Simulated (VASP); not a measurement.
Set up this calculation in VASP 6.6.1, as the native input.

```yaml
Task: single point
Functional: PBE
Potentials_or_basis: VASP PAW PBE potentials, release 64 (Si, Pt, Pb_d)
Cutoff: 500 eV
k_mesh: 4 × 4 × 4
Occupations: gaussian, width 0.1 eV
Spin: no spin polarisation
Dipole_correction: no
Further_INCAR_settings: ALGO = Normal; EDIFF = 1e-06; NBANDS = 36
```

The structure of SiPtPb3 lies in POSCAR:

```
SiPtPb3
1.0
    5.6225443252     -0.3514935916      0.3184434523
   -0.3497965925      5.1600851457     -0.4309630188
    0.3309357028     -0.4353776766      5.1082248716
Si Pt Pb
1 1 3
Direct
    0.0894913028      0.8768360319      0.0815365203
    0.4986081428      0.5061343939      0.4830574091
    0.9848815017      0.4108632220      0.3433411477
    0.3235844129      1.0126976524      0.5939401500
    0.6034346398      0.6934686996      0.9981247729
```

One way to write it, as run:

INCAR

```
PREC = Accurate
ENCUT = 500
EDIFF = 1E-6
ISMEAR = 0
SIGMA = 0.1
LREAL = False
LASPH = True
NELM = 120
ALGO = Normal
ISIF = 2
LWAVE = False
LCHARG = False
GGA = PE
NBANDS = 36
GGA_COMPAT = False
```

KPOINTS

```
Automatic mesh
0
Gamma
  4 4 4
```

Potentials or basis: VASP PAW PBE potentials, release 64 (Si, Pt, Pb_d).

Run with:

```sh
$ cat potpaw_PBE.64/Si/POTCAR potpaw_PBE.64/Pt/POTCAR potpaw_PBE.64/Pb_d/POTCAR > POTCAR
$ mpirun -np 1 vasp_std > vasp.out
```

It gave:

| Property | Result |
| --- | --- |
| Pressure | 0.0 GPa |
| Largest force | 0.009 eV/Å |
| Band gap on the k mesh | zero (bands 28 and 29 overlap by 0.73 eV) |

Caveat: spin-orbit coupling is left out, which moves the levels of the heavy elements.

Wall time 100 s on 1 thread of Intel(R) Xeon(R) 6975P-C (Granite Rapids), on a shared host, peak memory 0.33 GiB.
